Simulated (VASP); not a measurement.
Here is a VASP 6.6.1 calculation.

Contents of INCAR:

```
ALGO = Normal ; EDIFF = 1E-7
EDIFFG = -0.04 ; ENCUT = 600
GGA = PE ; GGA_COMPAT = F
IBRION = 2 ; ISIF = 3
ISMEAR = 0 ; LASPH = T
LCHARG = F ; LMAXMIX = 6
LREAL = F ; LWAVE = F
NELM = 200 ; NELMIN = 4
NSW = 90 ; PREC = Accurate
SIGMA = 0.1
```

File KPOINTS:

```
k-points
0
Gamma
  6 6 4
```

Contents of POSCAR:

```
DyBe2F2
1.0
    3.6715246300      0.0000000000      0.0000000000
   -1.8357623100      3.1796336000      0.0000000000
    0.0000000000      0.0000000000      6.1585561200
Dy Be F
1 2 2
Direct
    0.0000000000      0.0000000000      0.0000000000
    0.6666666700      0.3333333300      0.0000000000
    0.3333333300      0.6666666700      0.5000000000
    0.0000000000      0.0000000000      0.6396430900
    0.0000000000      0.0000000000      0.3603569100
```

Potentials or basis: VASP PAW PBE potentials, release 64 (Dy_3, Be, F), 4f in core.

Command:

```bash
$ cat potpaw_PBE.64/Dy_3/POTCAR potpaw_PBE.64/Be/POTCAR potpaw_PBE.64/F/POTCAR > POTCAR
$ mpirun -np 1 vasp_std > vasp.out
```

Q: Estimate the relaxed cell.

A: a = 4.516 Å, b = 4.516 Å, c = 6.605 Å, α = 90.00°, β = 90.00°, γ = 120.00°.

Q: Estimate the relaxed volume.

A: 23.33 Å³/atom.

Q: What does it give for the band gap on the k mesh?

A: Zero (an odd number of electrons rules out a gap without spin polarisation).

Q: What does it give for the space group after relaxing (to 0.1 Å)?

A: P-6m2 (No. 187).

Step by step:
```csv
step,energy change (eV),largest force (eV/Å),pressure (GPa),volume (Å³)
1,0.0000,8.5050,27.44,71.90
2,-3.1636,1.1787,8.05,100.63
3,-3.1920,1.2668,7.67,102.65
4,-3.2280,1.4675,7.09,106.76
5,-3.2168,2.0246,6.46,115.30
6,-3.3015,0.9938,-4.42,137.47
7,-3.4963,0.0689,-0.12,126.72
8,-3.6951,0.4519,-0.93,132.40
9,-3.7181,0.6634,-1.27,134.88
10,-3.7962,0.7556,-0.75,131.44
11,-3.9657,1.0569,1.01,121.32
12,-3.4499,0.1920,8.81,102.03
13,-3.9126,1.7300,2.71,118.74
14,-3.8648,1.7466,5.33,109.72
15,-3.9116,1.8832,3.89,114.54
16,-3.9286,1.7501,3.75,114.19
17,-3.9688,1.3499,3.38,113.12
18,-3.9961,0.4927,2.85,111.01
19,-3.9969,0.6258,2.91,111.31
20,-4.0090,0.5904,2.62,111.86
21,-4.0368,0.4808,1.81,113.51
22,-4.0583,0.2493,0.39,116.85
23,-4.0584,0.2387,0.33,116.99
24,-4.0594,0.2000,0.28,116.94
25,-4.0615,0.0821,0.13,116.77
26,-4.0607,0.1573,-0.16,116.44
27,-4.0620,0.0063,0.02,116.65
```

Caveat: the volume moved by over 15 % at a fixed basis, so the end points are rough; spin-orbit coupling is left out, which moves the levels of the heavy elements; the 4f electrons are frozen in the core, so they carry no moment and show no levels; the run has no spin polarisation. Spin polarisation is off, so any magnetic state and its effect on volume and gap are missing.

The PBE cell relaxation behind this (5 atoms in its input) took 6.8 min of wall time on one MPI rank of AMD EPYC 9R45 (Zen 5). The host was shared with other jobs, which can slow a run.
